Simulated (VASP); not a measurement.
# NiCl3 (P6_3/mcm) in VASP: a series of runs

The runs below take NiCl3 through relaxation of cell and atoms, with LDA, PBEsol.

Everything below comes from runs of VASP 6.6.1. Logs are shortened: lines on timing, memory, paths and dates and some standing lists are left out, and cuts for length are marked.

### Step 1. The cell of the first run

Symmetry: P6_3/mcm, No. 193, hexagonal system. The conventional cell has a = 6.241 Å, b = 6.241 Å, c = 5.632 Å, α = 90.00°, β = 90.00°, γ = 120.00°. Cl (site symmetry m2m) has 2 Ni at 2.39 Å within 3.2 Å. Within 3.2 Å of Ni (site symmetry -3m) lie 6 Cl at 2.39 Å and 2 Ni at 2.82 Å.

### Step 2. Relaxation of cell and atoms, LDA

File INCAR:

```
ALGO = Normal
EDIFF = 1E-6
EDIFFG = -0.01
ENCUT = 600
GGA = CA
IBRION = 2
ISIF = 3
ISMEAR = -1
LASPH = True
LCHARG = False
LREAL = False
LWAVE = False
NELM = 80
NSW = 60
PREC = Accurate
SIGMA = 0.1
```

File KPOINTS:

```
k-points
0
Gamma
  4 4 3
```

File POSCAR:

```
NiCl3
1.0
    3.1206840000      5.4051780000      0.0000000000
   -3.1206840000      5.4051780000      0.0000000000
    0.0000000000      0.0000000000      5.6323040000
Cl Ni
6 2
Direct
    0.3100000000      0.6900000000      0.2500000000
    0.3100000000      0.0000000000      0.7500000000
    0.0000000000      0.3100000000      0.2500000000
    0.6900000000      0.3100000000      0.7500000000
    0.6900000000      0.0000000000      0.2500000000
    0.0000000000      0.6900000000      0.7500000000
    0.0000000000      0.0000000000      0.0000000000
    0.0000000000      0.0000000000      0.5000000000
```

Potentials or basis: VASP PAW LDA potentials, release 64 (Cl, Ni).

Launch:

```console
> cat potpaw_LDA.64/Cl/POTCAR potpaw_LDA.64/Ni/POTCAR > POTCAR
> mpirun -np 1 vasp_std > vasp.out
```

OUTCAR:

```text
EDIFF = 1E-6
   EDIFFG = -0.01
   ENCUT = 600
   GGA = CA
   IBRION = 2
   ISIF = 3
   ISMEAR = -1
   LASPH = True
   LREAL = False
   NELM = 80
   NSW = 60
   PREC = Accurate

 ion  position               nearest neighbor table
   1  0.310  0.690  0.250-   7 2.39   8 2.39
   2  0.310  0.000  0.750-   7 2.39   8 2.39
   3  0.000  0.310  0.250-   7 2.39   8 2.39
   4  0.690  0.310  0.750-   7 2.39   8 2.39
   5  0.690  0.000  0.250-   7 2.39   8 2.39
   6  0.000  0.690  0.750-   7 2.39   8 2.39
   7  0.000  0.000  0.000-   2 2.39   3 2.39   5 2.39   6 2.39   1 2.39   4 2.39   8 2.82   8 2.82

   8  0.000  0.000  0.500-   2 2.39   3 2.39   5 2.39   6 2.39   1 2.39   4 2.39   7 2.82   7 2.82

  LATTYP: Found a hexagonal cell.
 ALAT       =     6.2413634600
 C/A-ratio  =     0.9024156398

  Lattice vectors:

 A1 = (   3.1206840000,  -5.4051780000,   0.0000000000)
 A2 = (   3.1206840000,   5.4051780000,   0.0000000000)
 A3 = (   0.0000000000,   0.0000000000,   5.6323040000)

Analysis of symmetry for initial positions (statically):
=====================================================================
 Subroutine PRICEL returns:
 Original cell was already a primitive cell.

 Routine SETGRP: Setting up the symmetry group for a
 hexagonal supercell.

 Subroutine GETGRP returns: Found 24 space group operations
 (whereof 12 operations were pure point group operations)
 out of a pool of 24 trial point group operations.

The static configuration has the point symmetry D_3d.
 The point group associated with its full space group is D_6h.

Analysis of symmetry for dynamics (positions and initial velocities):
=====================================================================
 Subroutine PRICEL returns:
 Original cell was already a primitive cell.

 Routine SETGRP: Setting up the symmetry group for a
 hexagonal supercell.

 Subroutine GETGRP returns: Found 24 space group operations
 (whereof 12 operations were pure point group operations)
 out of a pool of 24 trial point group operations.

The dynamic configuration has the point symmetry D_3d.
 The point group associated with its full space group is D_6h.

 Subroutine INISYM returns: Found 24 space group operations
 (whereof 12 operations are pure point group operations),
 and found     1 'primitive' translations

----------------------------------------------------------------------------------------

                                     Primitive cell

  volume of cell :     190.0097

  direct lattice vectors                    reciprocal lattice vectors
     3.120684000  5.405178000  0.000000000     0.160221285  0.092503892  0.000000000
    -3.120684000  5.405178000  0.000000000    -0.160221285  0.092503892  0.000000000
[... 100 lines left out ...]
     AMIX_MAG =   1.60;   BMIX_MAG =  1.00
  volume/ion in A,a.u.               =      23.75       160.28
  Fermi-wavevector in a.u.,A,eV,Ry     =   1.127059  2.129833 17.282973  1.270263
  Thomas-Fermi vector in A             =   2.263744
   LORBIT       =      0    0 simple, 1 ext, 2 COOP (PROOUT), +10 PAW based schemes
   GGA     = CA    functional components
   LHFCALC =     F    Hartree Fock is set to
   AEXX    =    0.0000 exact exchange contribution
   IVDW    =     0    specifies the selected vdW correction
   LEPSILON=     F    determine dielectric tensor
   LRPA    =     F    only Hartree local field effects (RPA)
 conjugate gradient relaxation of ions
 non-spin polarized calculation
  energy-cutoff  :      600.00
  volume of cell :      190.01
 maximum number of plane-waves:      6356
 NGX is ok and might be reduce to    50
   NGX = 25   NGY = 25   NGZ = 23

--------------------------------------- Ionic step        1  -------------------------------------------

 number of electron      61.9999982 magnetization

 Free energy of the ion-electron system (eV)
  ---------------------------------------------------
  ext. energy  EPLUGINS =         0.00000000
  ---------------------------------------------------
  free energy    TOTEN  =       -29.15672780 eV

  energy without entropy =      -28.82096079  energy(sigma->0) =      -28.98884430

------------------------ aborting loop because EDIFF is reached ----------------------------------------

  FORCE on cell =-STRESS in cart. coord.  units (eV):
  Direction    XX          YY          ZZ          XY          YZ          ZX
  --------------------------------------------------------------------------------------
  -------------------------------------------------------------------------------------
  Total      -11.6092273    -11.6092048    -10.1572843      0.0000000      0.0000000      0.0000000
  in kB      -97.8899304    -97.8897405    -85.6470309      0.0000000      0.0000000      0.0000000
  external PRESSURE =     -93.8089006 kB  Pullay stress =       0.0000000 kB
[... 107 lines left out ...]
  FREE ENERGIE OF THE ION-ELECTRON SYSTEM (eV)
  ---------------------------------------------------
  free  energy   TOTEN  =       -30.4170805800 eV

  energy  without entropy=      -30.1253346663  energy(sigma->0) =      -30.27120762

 E-fermi :   2.8222     XC(G=0):  -9.8898

 val. band max:        2.7915869977   @ k =   0.5000   0.0000   0.3333
 cond. band min:       2.8450200078   @ k =   0.2500   0.0000   0.3333
 fundamental gap:      0.0534330101
 Fermi energy:         2.8221536789

 k-point     1 :       0.0000    0.0000    0.0000
  band No.  band energies     occupation
      1     -13.5135      2.00000
      2     -12.2427      2.00000
      3     -11.8764      2.00000
      4     -11.8764      2.00000
      5     -11.7484      2.00000
      6     -11.7484      2.00000
[... 309 lines left out ...]
     36       9.9236      0.00000
     37      10.0334      0.00000

[... ionic steps 4 to 12 ...]

--------------------------------------- Ionic step       13  -------------------------------------------

 number of electron      62.0000006 magnetization

------------------------ aborting loop because EDIFF is reached ----------------------------------------
[... 79 lines left out ...]
--------------------------------------- Ionic step       15  -------------------------------------------

 number of electron      62.0000010 magnetization

 Free energy of the ion-electron system (eV)
  ---------------------------------------------------
  ext. energy  EPLUGINS =         0.00000000
  ---------------------------------------------------
  free energy    TOTEN  =       -30.48278300 eV

  energy without entropy =      -30.20300143  energy(sigma->0) =      -30.34289222

 E-fermi :   3.2370     XC(G=0): -10.1277

 val. band max:        3.2158946060   @ k =   0.5000   0.0000   0.3333
 cond. band min:       3.2540109179   @ k =   0.5000   0.2500   0.0000
 fundamental gap:      0.0381163119
 Fermi energy:         3.2369876421

 k-point     1 :       0.0000    0.0000    0.0000
  band No.  band energies     occupation
      1     -13.1779      2.00000
      2     -11.8406      2.00000
      3     -11.4494      2.00000
      4     -11.4494      2.00000
      5     -11.3474      2.00000
      6     -11.3474      2.00000
[... 344 lines left out ...]
  FREE ENERGIE OF THE ION-ELECTRON SYSTEM (eV)
  ---------------------------------------------------
  free  energy   TOTEN  =       -30.4827830046 eV

  energy  without entropy=      -30.2030014326  energy(sigma->0) =      -30.34289222

 reached required accuracy - stopping structural energy minimisation
```

Run time: 21 min. Hardware: 1 thread of Intel Xeon Platinum 8175M at 2.50GHz (Skylake/Cascade Lake), shared host; peak memory 0.3 GiB.

Results:

```
Free energy                           : -30.4828 eV
Relaxed volume                        : 19.11 Å³/atom
Relaxed cell                          : a = 5.681 Å, b = 5.681 Å, c = 5.471 Å, α = 90.00°, β = 90.00°, γ = 60.00°
Space group after relaxing (to 0.1 Å) : P6_3/mcm (No. 193)
Energy gained by relaxing             : 165.8 meV/atom
Ionic steps                           : 15
Pressure after relaxing               : 0.0 GPa
Largest force after relaxing          : 0.005 eV/Å
Band gap on the k mesh                : zero (bands 31 and 32 overlap by 0.48 eV)
```

Forces on the atoms (eV/Å):
```
Cl   0.005  0.000  0.000
Cl   0.002  0.004  0.000
Cl  -0.002  0.004  0.000
Cl  -0.005  0.000  0.000
Cl  -0.002 -0.004  0.000
Cl   0.002 -0.004  0.000
Ni   0.000  0.000  0.000
Ni   0.000  0.000  0.000
```

Stress tensor (GPa, compression positive):
```
 0.07  0.00  0.00
 0.00  0.07  0.00
 0.00  0.00 -0.03
```

The path:
| step | energy change (eV) | largest force (eV/Å) | pressure (GPa) | volume (Å³) |
| --- | --- | --- | --- | --- |
| 1 | 0.0000 | 1.6637 | -9.38 | 190.01 |
| 2 | -1.0321 | 1.1338 | 6.24 | 154.27 |
| 3 | -1.2604 | 0.0489 | -0.27 | 163.44 |
| 4 | -1.2604 | 0.1011 | 0.01 | 162.93 |
| 5 | -1.2788 | 0.1093 | -0.02 | 162.33 |
| 6 | -1.2997 | 0.1330 | -0.21 | 160.92 |
| 7 | -1.3006 | 0.1384 | -0.19 | 160.55 |
| 8 | -1.3092 | 0.0612 | -0.55 | 159.47 |
| 9 | -1.3161 | 0.1360 | -1.20 | 156.61 |
| 10 | -1.3183 | 0.1289 | -1.06 | 155.96 |
| 11 | -1.3229 | 0.1079 | -0.69 | 154.02 |
| 12 | -1.3212 | 0.0641 | 0.11 | 150.20 |
| 13 | -1.3240 | 0.0908 | -0.40 | 152.61 |
| 14 | -1.3249 | 0.0671 | -0.27 | 152.68 |
| 15 | -1.3261 | 0.0046 | 0.04 | 152.89 |

Final structure:
```
Cl Ni
1.0
     2.84030    4.91954    0.00000
    -2.84030    4.91954    0.00000
     0.00000    0.00000    5.47100
Cl Ni
6 2
Direct
  0.31134 0.68866 0.25000
  0.31134 0.00000 0.75000
  0.00000 0.31134 0.25000
  0.68866 0.31134 0.75000
  0.68866 0.00000 0.25000
  0.00000 0.68866 0.75000
  0.00000 0.00000 0.00000
  0.00000 0.00000 0.50000
```

Caveat: the k points lie up to 0.38 Å⁻¹ apart in the final cell; the volume moved by over 15 % at a fixed basis, so the end points are rough; the run has no spin polarisation; semilocal functionals often make such compounds metallic where correlation or magnetic order opens a gap, which also shifts bond lengths. With open d or f shells a metallic result of LDA can be an artefact of self-interaction; +U or a hybrid may open a gap.

### Step 3. Relaxation of cell and atoms, PBEsol

File INCAR:

```
SYSTEM = NiCl3
  ALGO = Normal
  EDIFF = 1E-7
  EDIFFG = -0.01
  ENCUT = 600
  GGA = PS
  IBRION = 2
  ISIF = 3
  ISMEAR = -1
  LASPH = .TRUE.
  LCHARG = .FALSE.
  LREAL = .FALSE.
  LWAVE = .FALSE.
  NELM = 80
  NSW = 60
  PREC = Accurate
  SIGMA = 0.1
```

File KPOINTS:

```
k-points
0
G
  4 4 3
  0 0 0
```

POSCAR is that of step 2.

Potentials or basis: VASP PAW PBE potentials, release 64 (Cl, Ni).

Launch:

```console
> cat potpaw_PBE.64/Cl/POTCAR potpaw_PBE.64/Ni/POTCAR > POTCAR
> mpirun -np 1 vasp_std > vasp.out
```

It took 29 min on 1 thread of Intel Xeon Platinum 8175M at 2.50GHz (Skylake/Cascade Lake), shared host; peak memory 0.38 GiB.

It converged, with:

* Free energy: -27.9052 eV
* Relaxed volume: 22.05 Å³/atom
* Relaxed cell: a = 6.042 Å, b = 6.042 Å, c = 5.578 Å, α = 90.00°, β = 90.00°, γ = 60.00°
* Space group after relaxing (to 0.1 Å): P6_3/mcm (No. 193)
* Energy gained by relaxing: 107.1 meV/atom
* Ionic steps: 15
* Pressure after relaxing: 0.0 GPa
* Band gap on the k mesh: zero (bands 31 and 32 overlap by 0.30 eV)

Step by step:
| step | energy change (eV) | largest force (eV/Å) | pressure (GPa) | volume (Å³) |
| --- | --- | --- | --- | --- |
| 1 | 0.0000 | 1.5057 | -7.19 | 190.01 |
| 2 | -0.7195 | 0.5793 | 4.21 | 162.18 |
| 3 | -0.8260 | 0.1129 | 0.25 | 168.68 |
| 4 | -0.8260 | 0.0740 | 0.47 | 168.28 |
| 5 | -0.8422 | 0.0475 | 0.36 | 169.05 |
| 6 | -0.8523 | 0.0002 | 0.23 | 170.30 |
| 7 | -0.8527 | 0.0588 | -0.11 | 171.26 |
| 8 | -0.8528 | 0.0434 | -0.03 | 171.01 |
| 9 | -0.8536 | 0.0399 | -0.02 | 171.45 |
| 10 | -0.8552 | 0.0295 | 0.00 | 172.78 |
| 11 | -0.8563 | 0.0076 | 0.05 | 175.46 |
| 12 | -0.8566 | 0.0143 | -0.11 | 176.90 |
| 13 | -0.8567 | 0.0118 | -0.06 | 176.43 |
| 14 | -0.8562 | 0.0476 | 0.21 | 176.17 |
| 15 | -0.8567 | 0.0018 | 0.00 | 176.37 |

Final structure:
```cif
data_structure
_symmetry_space_group_name_H-M 'P 1'
_symmetry_Int_Tables_number 1
_cell_length_a 6.0422
_cell_length_b 6.0422
_cell_length_c 5.5782
_cell_angle_alpha 90.000
_cell_angle_beta 90.000
_cell_angle_gamma 60.000
_cell_volume 176.37
loop_
_atom_site_label
_atom_site_type_symbol
_atom_site_fract_x
_atom_site_fract_y
_atom_site_fract_z
_atom_site_occupancy
Cl1 Cl 0.29382 0.70618 0.25000 1
Cl2 Cl 0.29382 0.00000 0.75000 1
Cl3 Cl 0.00000 0.29382 0.25000 1
Cl4 Cl 0.70618 0.29382 0.75000 1
Cl5 Cl 0.70618 0.00000 0.25000 1
Cl6 Cl 0.00000 0.70618 0.75000 1
Ni1 Ni 0.00000 0.00000 0.00000 1
Ni2 Ni 0.00000 0.00000 0.50000 1
```

Levels at points of the mesh, in eV from the Fermi level:
```
           k point  band 28  band 29  band 30  band 31  band 32  band 33  band 34  band 35
(0.00, 0.00, 0.00)    -1.39    -0.99    -0.99    -0.13    -0.13     0.41     0.41     5.41
(0.50, 0.00, 0.00)    -1.26    -1.08    -0.99    -0.05     0.22     0.42     0.60     6.58
```

Caveat: the k points lie up to 0.38 Å⁻¹ apart in the final cell; the PAW data sets were made with another functional, which shifts forces and pressure a little; the run has no spin polarisation; semilocal functionals often make such compounds metallic where correlation or magnetic order opens a gap, which also shifts bond lengths. Spin polarisation is off, so any magnetic state and its effect on volume and gap are missing.
